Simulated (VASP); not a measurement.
# K8Si8H23 (a cell with a defect) in VASP: further runs, part 2 of 2

VASP 6.6.1.

### Step 3. Single point, PBE

Input file INCAR:

```
SYSTEM = K8Si8H23
PREC = Accurate
ENCUT = 400
EDIFF = 1E-6
ISMEAR = -1
SIGMA = 0.05
LREAL = Auto
LASPH = .True.
NELM = 120
ALGO = Normal
ISIF = 2
LWAVE = .False.
LCHARG = .False.
GGA = PE
NELECT = 128.0
NBANDS = 88
GGA_COMPAT = .False.
```

Input file KPOINTS:

```
regular mesh
0
Gamma
  1 1 1
  0 0 0
```

Input file POSCAR:

```
K8Si8H23
1.0
    0.0000000000      5.5243200000      6.9594600000
    8.9760000000      0.0000000000      6.9594600000
    8.9760000000      5.5243200000      0.0000000000
K Si H
8 8 23
Direct
    0.2003235923      0.0606305622      0.1088547319
    0.4686534293      0.1148832244      0.2751123193
    0.8968493518      0.4483124854      0.2385302062
    0.4699637472      0.4468315213      0.3414483360
    0.6270865794      0.5533642027      0.6650181502
   -0.0140777039      0.6375312477      0.7904990553
    0.4982486122      0.7903427440      0.7511902328
    0.8876152326      1.0157795710      0.7698376304
    0.5090992353      0.1877508077      0.8159145221
    0.2308372699      0.8173187652      0.5367142116
    0.2354081265      0.5757611309      0.9984812934
    0.0374694467      0.3261507192      0.5660618476
    0.8861121111      0.7692605759      0.3669470890
    0.7216796254      0.3508173786      0.0778033879
    0.7332999245      0.1238355429      0.4899456514
    0.6066570987      0.7633342512      0.2233636097
    0.3677895852      0.2106460980      0.9239350071
    0.1202544681     -0.0055472925      0.4222919449
    0.1534400709      0.1084193263      0.6370463600
    0.8683662409      0.3253183265      0.5673398731
    0.3267795288      0.4245718692      0.1722864196
    0.3573694795      0.8939632388      0.5157515562
    0.4081825956      0.3877699640      0.6959532981
   -0.0763835758      0.7410615824      0.2359326244
    0.0830478590     -0.1418311554      0.6507438113
    0.2500502596      0.4707958980      0.9390191644
    0.4717654460      0.7076220352      0.2377879470
    0.0404277540      0.8013185884      0.3699938002
    0.7543365216      0.4999993033      0.8943188785
    0.5892670682      0.1352000600      0.4225316690
    0.6936471982      0.5830466833      0.3600571492
    0.6825758831      0.8319381740      0.0291135194
    0.7469173158      0.9024204201      0.6338318080
    0.8984839394      0.3152883935      0.1179669541
    0.7820349288      1.0017672628      0.2644649119
    0.6484926845      0.1690851161      0.8835329766
    0.5921142746      0.4880701076      0.1182355965
    0.8632197129      1.0732811076      0.3853864504
    1.0402947624      0.2338270804      0.7573382494
```

Potentials or basis: VASP PAW PBE potentials, release 64 (K_sv, Si, H).

Run with:

```bash
> cat potpaw_PBE.64/K_sv/POTCAR potpaw_PBE.64/Si/POTCAR potpaw_PBE.64/H/POTCAR > POTCAR
> mpirun -np 1 vasp_gam > vasp.out
```

OUTCAR:

```text
SYSTEM = K8Si8H23
   PREC = Accurate
   ENCUT = 400
   EDIFF = 1E-6
   ISMEAR = -1
   LREAL = Auto
   LASPH = .True.
   NELM = 120
   ISIF = 2
   GGA = PE
   NELECT = 128.0

 ion  position               nearest neighbor table
   1  0.200  0.061  0.109-  17 2.23  10 3.37   9 3.38  16 3.40
   2  0.469  0.115  0.275-  30 2.33  14 3.43   7 3.72
   3  0.897  0.448  0.239-  12 3.18  16 3.18  11 3.44   4 3.59   6 3.62
   4  0.470  0.447  0.341-  37 2.07  15 2.79  14 3.41   3 3.59
   5  0.627  0.553  0.665-   7 3.01  10 3.28  13 3.39  14 3.46
   6  0.986  0.638  0.790-  25 2.34  10 3.03  11 3.13   3 3.62
   7  0.498  0.790  0.751-   5 3.01  11 3.34   2 3.72
   8  0.888  0.016  0.770-  15 2.87   9 3.04  12 3.36
   9  0.509  0.188  0.816-  17 1.45  36 1.49  23 1.58   8 3.04   1 3.38
  10  0.231  0.817  0.537-  18 1.44  25 1.59  22 1.61   6 3.03   5 3.28   1 3.37
  11  0.235  0.576  0.998-  21 1.54  26 1.62   6 3.13   7 3.34   3 3.44
  12  0.037  0.326  0.566-  20 1.50  39 1.53  19 1.82   3 3.18   8 3.36
  13  0.886  0.769  0.367-  24 1.52  28 1.59  35 1.86   5 3.39
  14  0.722  0.351  0.078-  29 1.55  34 1.55  37 1.67   4 3.41   2 3.43   5 3.46
  15  0.733  0.124  0.490-  38 1.50  30 1.57  33 1.83   4 2.79   8 2.87
  16  0.607  0.763  0.223-  31 1.45  27 1.53  32 1.65   3 3.18   1 3.40
  17  0.368  0.211  0.924-   9 1.45   1 2.23
[... 270 lines left out ...]
      4     -30.0132      2.00000
      5     -29.9894      2.00000
      6     -29.8429      2.00000
[... 68 lines left out ...]
     75       3.9659      0.00000
     76       4.0310      0.00000
 [bands above 76 left out]

------------------------ aborting loop because EDIFF is reached ----------------------------------------

  FORCE on cell =-STRESS in cart. coord.  units (eV):
  Direction    XX          YY          ZZ          XY          YZ          ZX
  --------------------------------------------------------------------------------------
  -------------------------------------------------------------------------------------
  Total        9.6370790     17.6456681      8.6755448      3.0229305      0.3552778     -4.1988904
  in kB       22.3711747     40.9620307     20.1391032      7.0173241      0.8247294     -9.7471559
  external PRESSURE =      27.8241029 kB  Pullay stress =       0.0000000 kB

 VOLUME and BASIS-vectors are now :
 -----------------------------------------------------------------------------
  energy-cutoff  :      400.00
  volume of cell :      690.19
      direct lattice vectors                 reciprocal lattice vectors
     0.000000000  5.524320000  6.959460000    -0.055704100  0.090508877  0.071844655
     8.976000000  0.000000000  6.959460000     0.055704100 -0.090508877  0.071844655
     8.976000000  5.524320000  0.000000000     0.055704100  0.090508877 -0.071844655

 POSITION                                       TOTAL-FORCE (eV/Angst)
 -----------------------------------------------------------------------------------
      1.52130      1.70800      1.81610        -0.035148     -0.137362     -0.940813
      3.50060      4.10880      4.06110        -0.465162     -0.450355      0.269573
      6.16510      6.27220      9.36160        -0.393435      0.343870      0.292555
      7.07560      4.48250      6.38040         1.668646     -0.893666     -1.183361
     10.93620      7.13800      8.21530        -0.794545      0.041957     -0.518288
     12.81800      9.81352     11.29836        -0.575761     -0.149698     -0.666910
[... 31 lines left out ...]
      4.11700      6.89770      6.51754        -0.226498     -0.038842      0.142116
      8.89670      4.40638      1.90774         0.514767      0.019585     -0.224543
 -----------------------------------------------------------------------------------
    total drift:                                0.000608      0.001127     -0.000114

  FREE ENERGIE OF THE ION-ELECTRON SYSTEM (eV)
  ---------------------------------------------------
  free  energy   TOTEN  =      -124.0931902559 eV

  energy  without entropy=     -124.0931718945  energy(sigma->0) =     -124.09318108
```

OSZICAR:

```text
N       E                     dE             d eps       ncg     rms          rms(c)
DAV:   1     0.885244405396E+03    0.88524E+03   -0.53151E+04   184   0.106E+03
DAV:   2    -0.508073797761E+02   -0.93605E+03   -0.89828E+03   224   0.311E+02
DAV:   3    -0.131163319027E+03   -0.80356E+02   -0.79882E+02   224   0.831E+01
DAV:   4    -0.134667088501E+03   -0.35038E+01   -0.34914E+01   288   0.164E+01
DAV:   5    -0.134928621272E+03   -0.26153E+00   -0.26146E+00   264   0.292E+00    0.205E+01
DAV:   6    -0.126727793616E+03    0.82008E+01   -0.60371E+00   200   0.625E+00    0.126E+01
DAV:   7    -0.123937639991E+03    0.27902E+01   -0.10917E+01   216   0.775E+00    0.459E+00
DAV:   8    -0.124092970210E+03   -0.15533E+00   -0.18275E+00   224   0.378E+00    0.143E+00
DAV:   9    -0.124071217706E+03    0.21753E-01   -0.23049E-01   232   0.124E+00    0.614E-01
DAV:  10    -0.124087655893E+03   -0.16438E-01   -0.78040E-02   248   0.564E-01    0.307E-01
DAV:  11    -0.124092439245E+03   -0.47834E-02   -0.85578E-03   208   0.263E-01    0.129E-01
DAV:  12    -0.124092579798E+03   -0.14055E-03   -0.95460E-04   232   0.940E-02    0.666E-02
DAV:  13    -0.124093092811E+03   -0.51301E-03   -0.86038E-04   192   0.802E-02    0.223E-02
DAV:  14    -0.124093164620E+03   -0.71809E-04   -0.14089E-04   256   0.301E-02    0.145E-02
DAV:  15    -0.124093182521E+03   -0.17901E-04   -0.18264E-05   184   0.110E-02    0.627E-03
DAV:  16    -0.124093189320E+03   -0.67996E-05   -0.90655E-06   176   0.771E-03    0.224E-03
DAV:  17    -0.124093190256E+03   -0.93547E-06   -0.11706E-06   152   0.299E-03
   1 F= -.12409319E+03 E0= -.12409318E+03  d E =-.183614E-04
```

Run time: 2.5 min. Hardware: 1 thread of AMD EPYC 7R43 (Zen 3), shared host; peak memory 0.61 GiB.

Results:

| Item | Value |
| --- | --- |
| Free energy | -124.0932 eV |
| Largest force | 3.438 eV/Å |

Forces in eV/Å, atoms in the order of the input:
```
K   -0.035 -0.137 -0.941
K   -0.465 -0.450  0.270
K   -0.393  0.344  0.293
K    1.669 -0.894 -1.183
K   -0.795  0.042 -0.518
K   -0.576 -0.150 -0.667
K    1.062  0.002  0.229
K    0.303  1.414 -0.038
Si  -0.875 -1.715  0.039
Si   0.238  1.114  0.168
Si  -0.299 -0.490  0.252
Si  -1.290  1.785  0.645
Si   2.310 -0.314  0.915
Si   0.627 -0.488 -0.188
Si  -2.283  0.677 -2.479
Si   1.032 -1.944  0.959
H    1.162  0.422 -0.720
H   -0.244 -1.954  1.115
H    0.942 -1.052  0.647
H    0.115 -0.277 -0.567
H   -0.133  0.154 -0.316
H    0.012  0.121 -0.693
H   -0.524  0.311  0.547
H   -0.010 -0.152  0.586
H   -0.174  0.647  0.258
H    0.630  0.688  0.210
H   -0.146 -0.720  0.242
H   -0.783 -0.164 -0.533
H   -0.006 -0.422  0.264
H    0.767  0.085  0.481
H   -0.581  1.167 -0.039
H    0.324  0.962 -1.098
H    1.123 -0.420  1.404
H   -0.039  0.163  0.062
H   -1.692  0.856 -0.909
H    0.625  0.412  0.454
H   -1.886  0.396  0.935
H   -0.226 -0.039  0.142
H    0.515  0.020 -0.225
```

Caveat: the k points lie up to 0.81 Å⁻¹ apart; the cell carries a net charge on a neutralising background, which shifts energy and pressure; the cell is charged against a uniform background, so pressure and absolute levels hang on convention; the atoms stand as in a frame of molecular dynamics.

### Step 4. Single point, PBE

Input file INCAR:

```
SYSTEM = K8Si8H23
  PREC = Accurate
  ENCUT = 400
  EDIFF = 1E-6
  ISMEAR = -1
  SIGMA = 0.05
  LREAL = Auto
  LASPH = .TRUE.
  NELM = 120
  ALGO = Normal
  ISIF = 2
  LWAVE = .FALSE.
  LCHARG = .FALSE.
  GGA = PE
  NELECT = 128.0
  NBANDS = 88
  GGA_COMPAT = .FALSE.
```

Input file KPOINTS:

```
Automatic mesh
0
G
  1 1 1
  0 0 0
```

Input file POSCAR:

```
K8Si8H23
1.0
    0.0000000000      5.5243200000      6.9594600000
    8.9760000000      0.0000000000      6.9594600000
    8.9760000000      5.5243200000      0.0000000000
K Si H
8 8 23
Direct
    0.2098992364      0.0806405469      0.0587311109
    0.5037215994      0.0912239855      0.2648254797
    0.9014875845      0.4328113410      0.2255108515
    0.4300211880      0.4222719496      0.3840337545
    0.6956709008      0.5580901669      0.6649490488
   -0.0052830273      0.5941361855      0.8379827985
    0.4699871358      0.8488939268      0.7234991213
    0.9070097118      1.0258414002      0.7922401506
    0.5045787999      0.2092122126      0.7841589995
    0.2424518687      0.8153888258      0.5120844362
    0.2371851089      0.5903934676      0.9988222187
    0.0359428822      0.3311689339      0.5513511196
    0.8488579895      0.8296774141      0.3375685752
    0.7055684308      0.3417685752      0.0983495175
    0.7266524978      0.0533218106      0.5564375477
    0.5465949813      0.7628025869      0.2298444719
    0.3438053040      0.3704886211      0.7071294716
    0.1522102351      0.0205186835      0.3248801579
    0.1112427872      0.1398973875      0.6031618817
    0.8539415128      0.3401884915      0.5581960896
    0.2644479915      0.6125022317      0.1128654154
    0.4300753622      0.8049342506      0.4972604909
    0.6095820637      0.2788489352      0.6545735247
   -0.2361595841      0.7597203201      0.3273563287
    0.0854272945     -0.0924537018      0.5912170707
    0.3827449700      0.4526646738      1.0013348805
    0.4545266788      0.7487132278      0.1273005868
    0.0318006453      0.7705029817      0.2423869470
    0.7773869934      0.4333966019      0.9184416334
    0.5459882624      0.0676369326      0.5505448855
    0.6009924730      0.5720008340      0.4000357079
    0.7365773944      0.7577195769      0.1308053785
    0.7319536100      0.9310633482      0.7474682917
    0.9054260806      0.2503101403      0.1282214996
    0.8754746090      1.0027170898      0.2063961009
    0.6237673779      0.2066562469      0.8816124697
    0.7136895188      0.4766183499      0.1065924344
    0.7327631923      1.0649912312      0.3984891610
    1.0562628214      0.1793502865      0.7653912464
```

Run with:

```bash
> cat potpaw_PBE.64/K_sv/POTCAR potpaw_PBE.64/Si/POTCAR potpaw_PBE.64/H/POTCAR > POTCAR
> mpirun -np 1 vasp_gam > vasp.out
```

Wall time 2.1 min (1 thread of AMD EPYC 7R43 (Zen 3), shared host); peak memory 0.61 GiB.

It converged, with:

```
Free energy   : -122.1806 eV
Largest force : 5.399 eV/Å
```

Forces in eV/Å, atoms in the order of the input:
```
K   -0.345 -0.511 -0.351
K    0.195 -0.788 -0.006
K    0.757  1.333  0.230
K    0.307 -0.454 -0.023
K   -0.938 -0.439 -0.575
K   -0.516 -0.513  0.488
K    0.526  0.190 -1.069
K   -0.019  0.598 -0.834
Si   1.546  1.925 -3.196
Si   0.351 -2.122 -0.367
Si   0.466 -1.746 -0.280
Si  -0.415  1.840 -0.748
Si  -0.444  4.264  3.281
Si   0.457  1.068  0.767
Si   0.111 -2.352  1.538
Si  -1.101 -0.015  0.518
H    0.708 -0.136  0.249
H   -0.233  1.590 -0.317
H   -0.014 -0.669  1.054
H    0.072  0.030  0.154
H    0.094  0.780  0.178
H    1.027 -0.188  0.160
H   -1.803 -0.908  3.508
H   -1.233 -2.033 -1.153
H   -0.557  0.625  0.344
H   -0.685  1.003  0.176
H    0.470  0.875  0.432
H    1.086 -0.094 -1.040
H   -0.017 -0.601  0.381
H    0.955 -0.320  0.460
H   -0.250 -0.460  0.510
H    0.431 -0.559 -1.326
H   -0.804  1.042 -1.058
H    0.298  0.321 -0.245
H    0.049 -1.160 -0.853
H    0.277 -0.846 -0.778
H   -0.835 -1.128 -0.961
H   -0.520  1.333  0.103
H    0.544 -0.778  0.649
```

Levels at points of the mesh, in eV from the Fermi level:
| k point | band 60 | band 61 | band 62 | band 63 | band 64 | band 65 | band 66 | band 67 | band 68 | band 69 |
| --- | --- | --- | --- | --- | --- | --- | --- | --- | --- | --- |
| (0.00, 0.00, 0.00) | -1.92 | -1.62 | -1.59 | -1.13 | -0.58 | 0.60 | 0.65 | 0.96 | 1.09 | 1.31 |

Caveat: the k points lie up to 0.81 Å⁻¹ apart; the cell carries a net charge on a neutralising background, which shifts energy and pressure; the cell is charged against a uniform background, so pressure and absolute levels hang on convention; the atoms stand as in a frame of molecular dynamics.
